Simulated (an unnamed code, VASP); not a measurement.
TiN in VASP and in the unnamed code

The input INCAR:

```
SYSTEM = TiN
ALGO = Normal
EDIFF = 1E-7
EDIFFG = -0.002
ENCUT = 600
GGA_COMPAT = .False.
IBRION = 2
ISIF = 3
ISMEAR = 0
LASPH = .True.
LCHARG = .False.
LREAL = .False.
LWAVE = .False.
NELM = 120
NELMIN = 4
NSW = 100
PREC = Accurate
SIGMA = 0.1
```

File KPOINTS:

```
k-points
0
Gamma
  14 14 14
  0 0 0
```

File POSCAR:

```
TiN
1.0
    0.0000000000      2.0862956343      2.0862956343
    2.0862956343      0.0000000000      2.0862956343
    2.0862956343      2.0862956343      0.0000000000
Ti N
1 1
Direct
    0.0000000000      0.0000000000      0.0000000000
    0.5000000000      0.5000000000      0.5000000000
```

Input for the unnamed code:

```yaml
crystal:
  lattice:
    - [0.0, 2.0862956349, 2.0862956349]
    - [2.0862956349, 0.0, 2.0862956349]
    - [2.0862956349, 2.0862956349, 0.0]
  atoms:
    - { symbol: Ti, position: [0.0, 0.0, 0.0] }
    - { symbol: "N", position: [0.5, 0.5, 0.5] }
basis:
  ecutwfc: 420
kpoints:
  mp_grid: { grid: [14, 14, 14] }
hamiltonian:
  xc: lda
  pseudopotentials: { kind: paw, paw: { folder: soft_1 } }
scf:
  occupations: { method: gaussian, width: 0.1 }
output:
  forces: true
  stress: true
  eigenvalues: true
relax:
  adjacent_minimum: "off"
  f_tol: 0.002
  max_steps: 80
  cell: { stress_tol: 0.02 }
```

Alike in both runs: task relaxation of cell and atoms; functional LDA; k mesh 14 × 14 × 14; occupations gaussian, width 0.1 eV; no spin polarisation.

```csv
,VASP,unnamed code
version,VASP 6.6.1,unnamed code
potentials or method,"VASP PAW LDA potentials, release 64 (Ti_sv, N), cutoff 600 eV","scalar-relativistic, plane waves, PAW"
valence electrons in the cell,17,17
```

The unnamed code gave:

* gap on the k mesh at the Fermi level, each at its own relaxed structure (eV): none
* relaxed volume (Å³/atom): 9.08
* relaxed cell length with the largest relative difference (Å): 2.950

Q: What did VASP give for the same quantities?

A: gap on the k mesh at the Fermi level, each at its own relaxed structure (eV): none; relaxed volume (Å³/atom): 9.10; relaxed cell length with the largest relative difference (Å): 2.953.

LDA's correlation is that of Perdew and Zunger in VASP and of Perdew and Wang (1992) in the unnamed code. A gap of «none» marks a metal or a gap that the smearing closes.

Cost of the runs:

- unnamed code: 2 s of wall time on 4 threads of an AMD EPYC 7R43 (Zen 3), started by `dft run input.yaml --threads 4 --pin off --max-ram 10240MiB --backend cpu --events-out ev --progress --plain --runs-dir out`.

Each time is that of a single run on a host shared with other jobs, which can slow it. The unnamed code's time covers its whole relaxation, of 4 steps. The unnamed code was a development build.
